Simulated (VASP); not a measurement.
# CuAu (P4/mmm) in VASP: notebook

The runs below take CuAu through single point, with LDA.

Everything below comes from runs of VASP 6.6.1. Logs are shortened: lines on timing, memory, paths and dates and some standing lists are left out, and cuts for length are marked.

**1. The cell of the first run**

The structure is tetragonal, space group P4/mmm (No. 123). Conventional cell: a = 2.811 Å, b = 2.811 Å, c = 3.685 Å, α = 90.00°, β = 90.00°, γ = 90.00°. Within 3.7 Å of Cu (site symmetry 4/mmm) lie 8 Au at 2.71 Å and 6 Cu at 2.81 to 3.69 Å. Within 3.7 Å of Au (site symmetry 4/mmm) lie 8 Cu at 2.71 Å and 6 Au at 2.81 to 3.69 Å.

**2. Single point, LDA**

Input file INCAR:

```
SYSTEM = CuAu
ALGO = Normal ; EDIFF = 1E-6
ENCUT = 600 ; GGA = CA
GGA_COMPAT = .False. ; ISIF = 2
ISMEAR = 0 ; LASPH = .True.
LCHARG = .False. ; LREAL = .False.
LWAVE = .False. ; NBANDS = 18
NELM = 120 ; PREC = Accurate
SIGMA = 0.1
```

Input file KPOINTS:

```
k-points
0
Gamma
  10 10 8
  0 0 0
```

Input file POSCAR:

```
CuAu
1.0
    2.8107490000      0.0000000000      0.0000000000
    0.0000000000      2.8107490000      0.0000000000
    0.0000000000      0.0000000000      3.6850000000
Cu Au
1 1
Direct
    0.5000000000      0.5000000000      0.5000000000
    0.0000000000      0.0000000000      0.0000000000
```

Potentials or basis: VASP PAW LDA potentials, release 64 (Cu, Au).

On the command line:

```sh
cat potpaw_LDA.64/Cu/POTCAR potpaw_LDA.64/Au/POTCAR > POTCAR
mpirun -np 1 vasp_std > vasp.out
```

OUTCAR:

```text
SYSTEM = CuAu
   EDIFF = 1E-6
   ENCUT = 600
   GGA = CA
   ISIF = 2
   ISMEAR = 0
   LASPH = .True.
   LREAL = .False.
   NELM = 120
   PREC = Accurate

 ion  position               nearest neighbor table
   1  0.500  0.500  0.500-   2 2.71   2 2.71   2 2.71   2 2.71   2 2.71   2 2.71   2 2.71   2 2.71

   2  0.000  0.000  0.000-   1 2.71   1 2.71   1 2.71   1 2.71   1 2.71   1 2.71   1 2.71   1 2.71

  LATTYP: Found a simple tetragonal cell.
 ALAT       =     2.8107490000
 C/A-ratio  =     1.3110384456

  Lattice vectors:

 A1 = (   2.8107490000,   0.0000000000,   0.0000000000)
 A2 = (   0.0000000000,   2.8107490000,   0.0000000000)
 A3 = (   0.0000000000,   0.0000000000,   3.6850000000)

Analysis of symmetry for initial positions (statically):
=====================================================================
 Subroutine PRICEL returns:
 Original cell was already a primitive cell.

 Routine SETGRP: Setting up the symmetry group for a
 simple tetragonal supercell.

 Subroutine GETGRP returns: Found 16 space group operations
 (whereof 16 operations were pure point group operations)
 out of a pool of 16 trial point group operations.

The static configuration has the point symmetry D_4h.

Analysis of symmetry for dynamics (positions and initial velocities):
=====================================================================
 Subroutine PRICEL returns:
 Original cell was already a primitive cell.

 Routine SETGRP: Setting up the symmetry group for a
 simple tetragonal supercell.

 Subroutine GETGRP returns: Found 16 space group operations
 (whereof 16 operations were pure point group operations)
 out of a pool of 16 trial point group operations.

The dynamic configuration has the point symmetry D_4h.

 Subroutine INISYM returns: Found 16 space group operations
 (whereof 16 operations are pure point group operations),
 and found     1 'primitive' translations

----------------------------------------------------------------------------------------

                                     Primitive cell

  volume of cell :      29.1126

  direct lattice vectors                    reciprocal lattice vectors
     2.810749000  0.000000000  0.000000000     0.355777054  0.000000000  0.000000000
     0.000000000  2.810749000  0.000000000     0.000000000  0.355777054  0.000000000
     0.000000000  0.000000000  3.685000000     0.000000000  0.000000000  0.271370421

  length of vectors
     2.810749000  2.810749000  3.685000000     0.355777054  0.355777054  0.271370421

  position of ions in fractional coordinates (direct lattice)
     0.500000000  0.500000000  0.500000000
     0.000000000  0.000000000  0.000000000

  ion indices of the primitive-cell ions
[... 73 lines left out ...]
   ENCUT  =  600.0 eV  44.10 Ry    6.64 a.u.   5.61  5.61  7.36*2*pi/ulx,y,z
   NELM   =    120;   NELMIN=  2; NELMDL= -5     # of ELM steps
   EDIFF  = 0.1E-05   stopping-criterion for ELM
   LREAL  =      F    real-space projection
   EDIFFG = 0.1E-04   stopping-criterion for IOM
   NSW    =      0    number of steps for IOM
   IBRION =     -1    ionic relax: 0-MD 1-quasi-New 2-CG
   NFREE  =      0    steps in history (QN), initial steepest desc. (CG)
   ISIF   =      2    stress and relaxation
   ISYM   =      2    0-nonsym 1-usesym 2-fastsym
   POTIM  = 0.5000    time-step for ionic-motion
   TEBEG  =    0.0;   TEEND  =   0.0 temperature during run
   PSTRESS=    0.0 pullay stress
   NELECT =      22.0000    total number of electrons
   NUPDOWN=      -1.0000    fix difference up-down
   EMIN   =  10.00;   EMAX   =-10.00  energy-range for DOS
   EFERMI =   0.00;   METHOD = LEGACY
   ISMEAR =     0;   SIGMA  =   0.10  broadening in eV -4-tet -1-fermi 0-gaus
   EFERMI_NEDOS =   21; number of points for ismear=-14 and -15
   IALGO  =     38    algorithm
   IMIX   =      4    mixing-type and parameters
     AMIX     =   0.40;   BMIX     =  1.00
     AMIX_MAG =   1.60;   BMIX_MAG =  1.00
  volume/ion in A,a.u.               =      14.56        98.23
  Fermi-wavevector in a.u.,A,eV,Ry     =   1.491152  2.817868 30.253012  2.223534
  Thomas-Fermi vector in A             =   2.603843
   LORBIT       =      0    0 simple, 1 ext, 2 COOP (PROOUT), +10 PAW based schemes
   GGA     = CA    functional components
   LHFCALC =     F    Hartree Fock is set to
   AEXX    =    0.0000 exact exchange contribution
   IVDW    =     0    specifies the selected vdW correction
   LEPSILON=     F    determine dielectric tensor
   LRPA    =     F    only Hartree local field effects (RPA)
 non-spin polarized calculation
 Gauss-broadening in eV      SIGMA  =   0.10
  energy-cutoff  :      600.00
  volume of cell :       29.11
 maximum number of plane-waves:       991
 NGX is ok and might be reduce to    24

 number of electron      22.0000014 magnetization

 Free energy of the ion-electron system (eV)
  ---------------------------------------------------
  ext. energy  EPLUGINS =         0.00000000
  ---------------------------------------------------
  free energy    TOTEN  =        -9.22143851 eV

  energy without entropy =       -9.21832132  energy(sigma->0) =       -9.21987991

 E-fermi :   8.4927     XC(G=0): -12.9727

 val. band max:        8.4846748380   @ k =   0.5000   0.1000   0.5000
 cond. band min:       8.4951711707   @ k =   0.5000   0.1000   0.3750
 fundamental gap:      0.0104963326
 Fermi energy:         8.4926545766

 k-point     1 :       0.0000    0.0000    0.0000
  band No.  band energies     occupation
      1      -1.2821      2.00000
      2       1.8999      2.00000
      3       2.0641      2.00000
      4       4.4384      2.00000
      5       4.4384      2.00000
      6       5.5213      2.00000
[... 481 lines left out ...]
      5       4.6163      2.00000
      6       5.1976      2.00000
[... 10 lines left out ...]
     17      25.7371      0.00000
     18      26.8301      0.00000

 [... further k-points ...]
[... 5 lines left out ...]
  --------------------------------------------------------------------------------------
  -------------------------------------------------------------------------------------
  Total       -1.4194557     -1.4194557     -1.6878581      0.0000000      0.0000000     -0.0000000
  in kB      -78.1179465    -78.1179465    -92.8891306      0.0000000      0.0000000     -0.0000000
  external PRESSURE =     -83.0416746 kB  Pullay stress =       0.0000000 kB

 VOLUME and BASIS-vectors are now :
 -----------------------------------------------------------------------------
  energy-cutoff  :      600.00
  volume of cell :       29.11
      direct lattice vectors                 reciprocal lattice vectors
     2.810749000  0.000000000  0.000000000     0.355777054  0.000000000  0.000000000
     0.000000000  2.810749000  0.000000000     0.000000000  0.355777054  0.000000000
     0.000000000  0.000000000  3.685000000     0.000000000  0.000000000  0.271370421

 POSITION                                       TOTAL-FORCE (eV/Angst)
 -----------------------------------------------------------------------------------
      1.40537      1.40537      1.84250         0.000000      0.000000      0.000000
      0.00000      0.00000      0.00000         0.000000      0.000000      0.000000
 -----------------------------------------------------------------------------------
    total drift:                                0.000000      0.000000     -0.000000

  FREE ENERGIE OF THE ION-ELECTRON SYSTEM (eV)
  ---------------------------------------------------
  free  energy   TOTEN  =        -9.2214385067 eV

  energy  without entropy=       -9.2183213163  energy(sigma->0) =       -9.21987991
```

stdout:

```text
POSCAR found type information on POSCAR CuAu
 POSCAR found :  2 types and       2 ions
 scaLAPACK will be used
 LDA part: xc-table for (Slater(with rela. corr.)+CA(PZ))
 , standard interpolation
 POSCAR, INCAR and KPOINTS ok, starting setup
 FFT: planning ... GRIDC
 FFT: planning ... GRID_SOFT
 FFT: planning ... GRID
 WAVECAR not read
 entering main loop
```

Wall time 52 s (1 thread of Intel Xeon (Emerald Rapids), shared host); peak memory 0.19 GiB.

Results:

* Free energy: -9.2214 eV
* Pressure: -8.3 GPa
* Band gap on the k mesh: zero (bands 11 and 12 overlap by 7.28 eV)

Caveat: the cell stands under tension; spin-orbit coupling is left out, which moves the levels of the heavy elements.

**3. Single point, LDA**

Input file INCAR:

```
SYSTEM = CuAu
PREC = Accurate
ENCUT = 600
EDIFF = 1E-6
ISMEAR = 0
SIGMA = 0.25
LREAL = .False.
LASPH = .True.
NELM = 120
ALGO = Normal
ISIF = 2
LWAVE = .False.
LCHARG = .False.
GGA = CA
NBANDS = 18
GGA_COMPAT = .False.
```

Input file KPOINTS:

```
Automatic mesh
0
Gamma
  10 10 8
  0 0 0
```

POSCAR is that of step 2.

Potentials or basis: VASP PAW LDA potentials, release 64 (Cu, Au).

On the command line:

```sh
cat potpaw_LDA.64/Cu/POTCAR potpaw_LDA.64/Au/POTCAR > POTCAR
mpirun -np 1 vasp_std > vasp.out
```

Run time: 35 s. Hardware: 1 thread of Intel Xeon 8481C, shared host; peak memory 0.19 GiB.

It converged, with:

| Item | Value |
| --- | --- |
| Free energy | -9.2290 eV |
| Pressure | -8.3 GPa |
| Band gap on the k mesh | zero (bands 11 and 12 overlap by 7.27 eV) |

Stress tensor (GPa, compression positive):
```
-7.91  0.00  0.00
 0.00 -7.91  0.00
 0.00  0.00 -9.03
```

Levels at points of the mesh, in eV from the Fermi level:
```tsv
k point	band 8	band 9	band 10	band 11	band 12	band 13	band 14	band 15
(0.00, 0.00, 0.00)	-2.15	-1.71	-1.49	-1.49	2.08	8.02	9.96	9.96
(0.50, 0.00, 0.00)	-2.99	-2.43	-2.24	-0.89	-0.12	9.40	9.50	11.32
(0.50, 0.50, 0.00)	-1.62	-1.39	-1.39	0.66	0.66	5.15	6.80	10.00
(0.00, 0.00, 0.50)	-2.71	-2.38	-2.37	-2.37	-2.01	14.41	14.55	14.55
(0.50, 0.00, 0.50)	-1.74	-1.62	-1.56	-1.04	-1.02	2.67	4.36	15.89
(0.50, 0.50, 0.50)	-2.17	-1.66	-1.62	5.27	5.50	5.50	6.15	6.95
```

Caveat: the cell stands under tension; so wide a smearing shifts energies and pressures; spin-orbit coupling is left out, which moves the levels of the heavy elements.

**4. Single point, LDA**

Changes to INCAR since step 3:

```diff
@@ -5,3 +5,3 @@
 ISMEAR = 0
-SIGMA = 0.25
+SIGMA = 0.025
 LREAL = .False.
@@ -12,4 +12,6 @@
 LWAVE = .False.
-LCHARG = .False.
+LCHARG = .True.
 GGA = CA
+LELF = .True.
+LVHAR = .True.
 NBANDS = 18
```

KPOINTS is that of step 3.

POSCAR is that of step 3.

On the command line:

```sh
cat potpaw_LDA.64/Cu/POTCAR potpaw_LDA.64/Au/POTCAR > POTCAR
mpirun -np 1 vasp_std > vasp.out
```

Wall time 33 s (1 thread of Intel Xeon 8481C, shared host); peak memory 0.19 GiB.

Results (log left out):

| Property | Result |
| --- | --- |
| Free energy | -9.2197 eV |
| Pressure | -8.2 GPa |
| Band gap on the k mesh | zero (bands 11 and 12 overlap by 7.28 eV) |

Stress tensor (GPa, compression positive):
```
-7.67  0.00  0.00
 0.00 -7.67  0.00
 0.00  0.00 -9.35
```

Levels at points of the mesh, in eV from the Fermi level:
```csv
k point,band 9,band 10,band 11,band 12,band 13,band 14
"(0.00, 0.00, 0.00)",-1.70,-1.48,-1.48,2.09,8.03,9.97
"(0.50, 0.00, 0.00)",-2.43,-2.23,-0.88,-0.10,9.41,9.51
"(0.50, 0.50, 0.00)",-1.38,-1.38,0.67,0.67,5.17,6.82
"(0.00, 0.00, 0.50)",-2.37,-2.36,-2.36,-2.01,14.42,14.57
"(0.50, 0.00, 0.50)",-1.61,-1.55,-1.02,-1.02,2.69,4.37
"(0.50, 0.50, 0.50)",-1.66,-1.59,5.27,5.51,5.51,6.16
```

Caveat: the cell stands under tension; spin-orbit coupling is left out, which moves the levels of the heavy elements.

(Continued in part 2 of 2.)
